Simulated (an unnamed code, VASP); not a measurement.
In: VASP beside the unnamed code

File INCAR:

```
SYSTEM = In
PREC = Accurate
ENCUT = 520
EDIFF = 1E-6
ISMEAR = 0
SIGMA = 0.15
LREAL = .FALSE.
LASPH = .TRUE.
NELM = 100
ALGO = Fast
ISIF = 2
LWAVE = .FALSE.
LCHARG = .FALSE.
GGA = PE
NBANDS = 12
```

Contents of KPOINTS:

```
Automatic mesh
0
G
  20 20 20
  0 0 0
```

Contents of POSCAR:

```
In
1.0
   -1.6505422500      1.6261500000      2.4739500000
    1.6505422500     -1.6261500000      2.4739500000
    1.6505422500      1.6261500000     -2.4739500000
In
1
Direct
    0.0000000000      0.0000000000      0.0000000000
```

Input for the unnamed code:

```yaml
crystal:
  lattice:
    - [-1.65054225, 1.62615, 2.47395]
    - [1.65054225, -1.62615, 2.47395]
    - [1.65054225, 1.62615, -2.47395]
  atoms:
    - { symbol: In, position: [0.0, 0.0, 0.0] }
basis:
  ecutwfc: 420
kpoints:
  mp_grid: { grid: [20, 20, 20] }
hamiltonian:
  xc: pbe
scf:
  occupations: { method: gaussian, width: 0.15 }
output:
  forces: true
  stress: true
  eigenvalues: true
```

Change from the starting cell: strain +0.0150 x Voigt [1, 0, 0, 0, 0, 0], atoms carried along.

Alike in both runs: task single point; functional PBE; k mesh 20 × 20 × 20; occupations gaussian, width 0.15 eV; no spin polarisation.

|  | VASP | unnamed code |
| --- | --- | --- |
| version | VASP 6.6.1 | unnamed code |
| potentials or method | VASP PAW PBE potentials, release 64 (In_d) | scalar-relativistic, plane waves, PAW |
| plane-wave cutoff (eV) | 520 | 420 |
| valence electrons in the cell | 13 | 13 |

```csv
,VASP,unnamed code,unnamed code less VASP
gap on the k mesh at the Fermi level (eV),none,none,-
pressure (GPa),1.3,1.4,+0.06
"traceless stress, the component that is largest in VASP (GPa)",0.21,0.20,-0.004
```

A gap of «none» marks a metal or a gap that the smearing closes. The functional is the same, so the differences come from potentials, cutoffs and numerics.

How long it took:

|  | VASP | unnamed code |
| --- | --- | --- |
| wall time | not given | 15 s |
| run on | 1 core | 1 thread |
| processor | AMD EPYC 9R45 (Zen 5) | Arm Neoverse V2 |
| launch command | `mpirun -np 1 vasp_std > vasp.out` | `dft run input.yaml --threads 1 --pin off --max-ram 2560MiB --backend cpu --events-out ev --progress --plain --runs-dir out` |

Each time is that of a single run on a shared host, so it is rough. A run may also have computed things that aren't shown. The unnamed code was a development build. These times show the scale of the cost.
